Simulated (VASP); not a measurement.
# Sm3O (P6/mmm) in VASP: relaxation of cell and atoms with PBE

Aim: the relaxation of cell and atoms of Sm3O with PBE.

All numbers are computed with VASP 6.6.1; they aren't measurements. Logs are shortened: lines on timing, memory, paths and dates and some standing lists are left out, and cuts for length are marked.

**1. The cell of the first run**

Symmetry: P6/mmm, No. 191, hexagonal system. Conventional cell: a = 5.872 Å, b = 5.872 Å, c = 3.485 Å, α = 90.00°, β = 90.00°, γ = 120.00°. Within 3.9 Å of Sm (site symmetry mmm) lie 6 Sm at 2.94 to 3.49 Å and 2 O at 2.94 Å. Within 3.9 Å of O (site symmetry 6/mmm) lie 6 Sm at 2.94 Å and 2 O at 3.49 Å.

The cell was generated, and may not be a known phase.

**2. Relaxation of cell and atoms, PBE**

INCAR reads:

```
SYSTEM = Sm3O
PREC = Accurate
ENCUT = 600
EDIFF = 1E-7
ISMEAR = 0
SIGMA = 0.1
LREAL = .FALSE.
LASPH = .TRUE.
NELM = 200
ALGO = Normal
ISIF = 3
LWAVE = .FALSE.
LCHARG = .FALSE.
GGA = PE
IBRION = 2
NSW = 100
EDIFFG = -0.01
GGA_COMPAT = .FALSE.
NELMIN = 4
LMAXMIX = 6
```

KPOINTS reads:

```
Automatic mesh
0
G
  12 12 14
  0 0 0
```

POSCAR reads:

```
Sm3O
1.0
    5.8718325657      0.0000000000      0.0000000000
   -2.9359162828      5.0851561686      0.0000000000
    0.0000000000      0.0000000000      3.4854854520
Sm O
3 1
Direct
    0.5000000000      0.0000000000      0.0000000000
    0.0000000000      0.5000000000      0.0000000000
    0.5000000000      0.5000000000      0.0000000000
    0.0000000000      0.0000000000      0.0000000000
```

Potentials or basis: VASP PAW PBE potentials, release 64 (Sm_3, O), 4f in core.

Command:

```
> cat potpaw_PBE.64/Sm_3/POTCAR potpaw_PBE.64/O/POTCAR > POTCAR
> mpirun -np 1 vasp_std > vasp.out
```

OUTCAR:

```text
SYSTEM = Sm3O
   PREC = Accurate
   ENCUT = 600
   EDIFF = 1E-7
   ISMEAR = 0
   LREAL = .FALSE.
   LASPH = .TRUE.
   NELM = 200
   ISIF = 3
   GGA = PE
   IBRION = 2
   NSW = 100
   EDIFFG = -0.01
   NELMIN = 4

 ion  position               nearest neighbor table
   1  0.500  0.000  0.000-   3 2.94   3 2.94   2 2.94   2 2.94
   2  0.000  0.500  0.000-   1 2.94   1 2.94   3 2.94   3 2.94
   3  0.500  0.500  0.000-   1 2.94   1 2.94   2 2.94   2 2.94
   4  0.000  0.000  0.000-

  LATTYP: Found a hexagonal cell.
 ALAT       =     5.8718325657
 C/A-ratio  =     0.5935941485

  Lattice vectors:

 A1 = (   5.8718325657,   0.0000000000,   0.0000000000)
 A2 = (  -2.9359162828,   5.0851561686,   0.0000000000)
 A3 = (   0.0000000000,   0.0000000000,   3.4854854520)

Analysis of symmetry for initial positions (statically):
=====================================================================
 Subroutine PRICEL returns:
 Original cell was already a primitive cell.

 Routine SETGRP: Setting up the symmetry group for a
 hexagonal supercell.

 Subroutine GETGRP returns: Found 24 space group operations
 (whereof 24 operations were pure point group operations)
 out of a pool of 24 trial point group operations.

The static configuration has the point symmetry D_6h.

Analysis of symmetry for dynamics (positions and initial velocities):
=====================================================================
 Subroutine PRICEL returns:
 Original cell was already a primitive cell.

 Routine SETGRP: Setting up the symmetry group for a
 hexagonal supercell.

 Subroutine GETGRP returns: Found 24 space group operations
 (whereof 24 operations were pure point group operations)
 out of a pool of 24 trial point group operations.

The dynamic configuration has the point symmetry D_6h.

 Subroutine INISYM returns: Found 24 space group operations
 (whereof 24 operations are pure point group operations),
 and found     1 'primitive' translations

----------------------------------------------------------------------------------------

                                     Primitive cell

  volume of cell :     104.0738

  direct lattice vectors                    reciprocal lattice vectors
     5.871832566  0.000000000  0.000000000     0.170304584  0.098325397  0.000000000
    -2.935916283  5.085156169  0.000000000     0.000000000  0.196650794  0.000000000
     0.000000000  0.000000000  3.485485452     0.000000000  0.000000000  0.286904081

  length of vectors
     5.871832566  5.871832566  3.485485452     0.196650794  0.196650794  0.286904081

  position of ions in fractional coordinates (direct lattice)
     0.500000000  0.000000000  0.000000000
     1.000000000  0.500000000  0.000000000
     0.500000000  0.500000000  0.000000000
     0.000000000  0.000000000  0.000000000

  ion indices of the primitive-cell ions
   primitive index   ion index
                 1           1
                 2           2
                 3           3
                 4           4

----------------------------------------------------------------------------------------

 KPOINTS: Automatic mesh

Automatic generation of k-mesh.
 Grid dimensions read from file:
 generate k-points for:   12   12   14

 Generating k-lattice:

  Cartesian coordinates                     Fractional coordinates (reciprocal lattice)
     0.014192049  0.008193783  0.000000000     0.083333333  0.000000000  0.000000000
     0.000000000  0.016387566  0.000000000     0.000000000  0.083333333  0.000000000
     0.000000000  0.000000000  0.020493149     0.000000000  0.000000000  0.071428571

  Length of vectors
     0.016387566  0.016387566  0.020493149

  Shift w.r.t. Gamma in fractional coordinates (k-lattice)
     0.000000000  0.000000000  0.000000000

 Subroutine IBZKPT returns following result:
 ===========================================

 Found    152 irreducible k-points:

 Following reciprocal coordinates:
            Coordinates               Weight
  0.000000  0.000000  0.000000      1.000000
  0.083333 -0.000000  0.000000      6.000000
  0.166667  0.000000  0.000000      6.000000
  0.250000  0.000000  0.000000      6.000000
  0.333333  0.000000  0.000000      6.000000
  0.416667  0.000000  0.000000      6.000000
[... 16 lines left out ...]
  0.250000  0.000000  0.071429     12.000000
  0.333333  0.000000  0.071429     12.000000
 [... further k-points ...]
   k-points           NKPTS =    152   k-points in BZ     NKDIM =    152   number of bands    NBANDS=     23
   number of dos      NEDOS =    301   number of ions     NIONS =      4
   total plane-waves  NPLWV =  64512
   dimension x,y,z NGX =    48 NGY =   48 NGZ =   28
   dimension x,y,z NGXF=    96 NGYF=   96 NGZF=   56
   ions per type =               3   1
   NGX,Y,Z   is equivalent  to a cutoff of  13.59, 13.59, 13.36 a.u.
   NGXF,Y,Z  is equivalent  to a cutoff of  27.18, 27.18, 26.71 a.u.
 SYSTEM =  Sm3O
   PREC   = accura    normal or accurate (medium, high low for compatibility)
   ISTART =      0    job   : 0-new  1-cont  2-samecut
   ICHARG =      2    charge: 1-file 2-atom 10-const
   ISPIN  =      1    spin polarized calculation?
   LNONCOLLINEAR =      F non collinear calculations
   LSORBIT =      F    spin-orbit coupling
   LASPH  =      T    aspherical Exc in radial PAW
   ENCUT  =  600.0 eV  44.10 Ry    6.64 a.u.  11.73 11.73  6.96*2*pi/ulx,y,z
   NELM   =    200;   NELMIN=  4; NELMDL= -5     # of ELM steps
   EDIFF  = 0.1E-06   stopping-criterion for ELM
   LREAL  =      F    real-space projection
   EDIFFG = -.1E-01   stopping-criterion for IOM
   NSW    =    100    number of steps for IOM
   IBRION =      2    ionic relax: 0-MD 1-quasi-New 2-CG
   NFREE  =      1    steps in history (QN), initial steepest desc. (CG)
   ISIF   =      3    stress and relaxation
   ISYM   =      2    0-nonsym 1-usesym 2-fastsym
   POTIM  = 0.5000    time-step for ionic-motion
   TEBEG  =    0.0;   TEEND  =   0.0 temperature during run
   PSTRESS=    0.0 pullay stress
   NELECT =      39.0000    total number of electrons
   NUPDOWN=      -1.0000    fix difference up-down
   EMIN   =  10.00;   EMAX   =-10.00  energy-range for DOS
   EFERMI =   0.00;   METHOD = LEGACY
   ISMEAR =     0;   SIGMA  =   0.10  broadening in eV -4-tet -1-fermi 0-gaus
   EFERMI_NEDOS =   21; number of points for ismear=-14 and -15
   IALGO  =     38    algorithm
   IMIX   =      4    mixing-type and parameters
     AMIX     =   0.40;   BMIX     =  1.00
     AMIX_MAG =   1.60;   BMIX_MAG =  1.00
  volume/ion in A,a.u.               =      26.02       175.58
  Fermi-wavevector in a.u.,A,eV,Ry     =   1.180273  2.230393 18.953532  1.393045
  Thomas-Fermi vector in A             =   2.316569
   LORBIT       =      0    0 simple, 1 ext, 2 COOP (PROOUT), +10 PAW based schemes
   GGA     = PE    functional components
   LHFCALC =     F    Hartree Fock is set to
   AEXX    =    0.0000 exact exchange contribution
   IVDW    =     0    specifies the selected vdW correction
   LEPSILON=     F    determine dielectric tensor
   LRPA    =     F    only Hartree local field effects (RPA)
 conjugate gradient relaxation of ions
 non-spin polarized calculation
 Gauss-broadening in eV      SIGMA  =   0.10
  energy-cutoff  :      600.00
  volume of cell :      104.07
 maximum number of plane-waves:      3498
 NGX is ok and might be reduce to    48

--------------------------------------- Ionic step        1  -------------------------------------------

 number of electron      38.9999998 magnetization

 Free energy of the ion-electron system (eV)
  ---------------------------------------------------
  ext. energy  EPLUGINS =         0.00000000
  ---------------------------------------------------
  free energy    TOTEN  =       -18.46017456 eV

  energy without entropy =      -18.44370017  energy(sigma->0) =      -18.45193736

------------------------ aborting loop because EDIFF is reached ----------------------------------------

  FORCE on cell =-STRESS in cart. coord.  units (eV):
  Direction    XX          YY          ZZ          XY          YZ          ZX
  --------------------------------------------------------------------------------------
  -------------------------------------------------------------------------------------
  Total       -0.1232791     -0.1232791      1.3932542     -0.0000000      0.0000000      0.0000000
  in kB       -1.8978362     -1.8978362     21.4486371     -0.0000000      0.0000000      0.0000000
  external PRESSURE =       5.8843216 kB  Pullay stress =       0.0000000 kB
[... 175 lines left out ...]
  energy  without entropy=      -18.4652390394  energy(sigma->0) =      -18.47321790

--------------------------------------- Ionic step        6  -------------------------------------------

 number of electron      38.9999999 magnetization

 Free energy of the ion-electron system (eV)
  ---------------------------------------------------
  ext. energy  EPLUGINS =         0.00000000
  ---------------------------------------------------
  free energy    TOTEN  =       -18.48123432 eV

  energy without entropy =      -18.46531110  energy(sigma->0) =      -18.47327271

 E-fermi :   2.8570     XC(G=0):  -9.7088

 val. band max:        2.8527057017   @ k =   0.0833  -0.0000   0.0714
 cond. band min:       2.8601547833   @ k =   0.2500   0.1667   0.0000
 fundamental gap:      0.0074490816
 Fermi energy:         2.8570478117

 k-point     1 :       0.0000    0.0000    0.0000
  band No.  band energies     occupation
      1     -38.5869      2.00000
      2     -38.0954      2.00000
      3     -38.0954      2.00000
      4     -19.7386      2.00000
      5     -18.6431      2.00000
      6     -18.6431      2.00000
[... 613 lines left out ...]
     22       3.6740      0.00000
     23       3.8501      0.00000

 [... further k-points ...]

------------------------ aborting loop because EDIFF is reached ----------------------------------------

  FORCE on cell =-STRESS in cart. coord.  units (eV):
  Direction    XX          YY          ZZ          XY          YZ          ZX
  --------------------------------------------------------------------------------------
  -------------------------------------------------------------------------------------
  Total        0.0031203      0.0031203     -0.0056273      0.0000000     -0.0000000      0.0000000
  in kB        0.0466758      0.0466758     -0.0841782      0.0000000     -0.0000000      0.0000000
  external PRESSURE =       0.0030578 kB  Pullay stress =       0.0000000 kB
[... 19 lines left out ...]
  FREE ENERGIE OF THE ION-ELECTRON SYSTEM (eV)
  ---------------------------------------------------
  free  energy   TOTEN  =       -18.4812343194 eV

  energy  without entropy=      -18.4653111012  energy(sigma->0) =      -18.47327271

 reached required accuracy - stopping structural energy minimisation
```

It took 29 min on 1 thread of Intel Xeon Platinum 8259CL at 2.50GHz (Skylake/Cascade Lake), shared host; peak memory 0.53 GiB.

What came out:

| Quantity | Value |
| --- | --- |
| Free energy | -18.4812 eV |
| Relaxed volume | 26.78 Å³/atom |
| Relaxed cell | a = 5.865 Å, b = 5.865 Å, c = 3.596 Å, α = 90.00°, β = 90.00°, γ = 120.00° |
| Space group after relaxing (to 0.1 Å) | P6/mmm (No. 191) |
| Energy gained by relaxing | 5.3 meV/atom |
| Ionic steps | 6 |
| Pressure after relaxing | 0.0 GPa |
| Band gap on the k mesh | zero (an odd number of electrons rules out a gap without spin polarisation) |

The path:
```csv
step,energy change (eV),largest force (eV/Å),pressure (GPa),volume (Å³)
1,0.0000,0.0000,0.59,104.07
2,-0.0167,0.0000,0.35,105.51
3,-0.0208,0.0000,0.15,106.82
4,-0.0208,0.0000,0.17,106.72
5,-0.0210,0.0000,-0.07,107.26
6,-0.0211,0.0000,0.00,107.10
```

Final structure:
```yaml
crystal:
  lattice:
    - [5.86456, 0.00000, 0.00000]
    - [-2.93228, 5.07886, 0.00000]
    - [0.00000, 0.00000, 3.59590]
  atoms:
    - { symbol: Sm, position: [0.50000, 0.00000, 0.00000] }
    - { symbol: Sm, position: [0.00000, 0.50000, 0.00000] }
    - { symbol: Sm, position: [0.50000, 0.50000, 0.00000] }
    - { symbol: O, position: [0.00000, 0.00000, 0.00000] }
```

Levels at points of the mesh, in eV from the Fermi level:
```
           k point  band 16  band 17  band 18  band 19  band 20  band 21  band 22  band 23
(0.00, 0.00, 0.00)    -2.66    -1.99    -1.60    -0.99    -0.99     0.30     0.48     0.63
(0.50, 0.00, 0.00)    -2.08    -1.72    -1.17    -0.85     0.43     1.15     1.35     1.71
(0.00, 0.00, 0.50)    -2.48    -2.48    -2.30    -0.78    -0.78    -0.54    -0.54     1.09
(0.50, 0.00, 0.50)    -2.81    -1.77    -0.83    -0.44     0.46     0.54     1.61     1.63
```

Caveat: the highest band is partly filled, so the run has too few bands; spin-orbit coupling is left out, which moves the levels of the heavy elements; the 4f electrons are frozen in the core, so they carry no moment and show no levels; the run has no spin polarisation. With open d or f shells a metallic result of PBE can be an artefact of self-interaction; +U or a hybrid may open a gap.
